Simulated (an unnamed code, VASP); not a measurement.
## P in VASP and in the unnamed code

```
CELL_PARAMETERS angstrom
2.78641 1.60873 6.85671
-2.78641 1.60873 6.85671
0.00000 -3.21746 6.85671
ATOMIC_POSITIONS crystal
P 0.75000 0.75000 0.75000
P 0.25000 0.25000 0.25000
P 0.00000 0.00000 0.00000
P 0.50000 0.50000 0.50000
P 0.13561 0.36439 0.75000
P 0.75000 0.13561 0.36439
P 0.36439 0.75000 0.13561
P 0.25000 0.86439 0.63561
P 0.86439 0.63561 0.25000
P 0.63561 0.25000 0.86439
```

Alike in both runs: functional PBE; k mesh 6 × 6 × 6; occupations gaussian, width 0.1 eV; no spin polarisation.

The unnamed code relaxed the structure, and its values are those at the end. VASP's run is a single point on that final structure, the one shown.

```csv
,VASP,unnamed code
version,VASP 6.6.1,unnamed code
potentials or method,"VASP PAW PBE potentials, release 64 (P)","scalar-relativistic, plane waves, PAW"
plane-wave cutoff (eV),520,420
valence electrons in the cell,50,50
```

```tsv
	VASP	unnamed code	unnamed code less VASP
gap on the k mesh at the Fermi level (eV)	none	none	-
pressure (GPa)	-0.3	0.0	+0.23
rms of the force components (eV/Å)	0.021	0.005	-0.0158
```

A gap of «none» marks a metal or a gap that the smearing closes. With one functional, cell and mesh, what is left measures potentials, basis and numerics.

Run times:

- unnamed code: 257 s of wall time on 1 thread of an Arm Neoverse V1, started by `dft run input.yaml --threads 1 --pin off --max-ram 2560MiB --backend cpu --events-out ev --progress --plain --runs-dir out`.

Each time is that of a single run on a shared host, so it is rough. The unnamed code's time covers its whole relaxation, of 17 steps. The unnamed code was a development build.
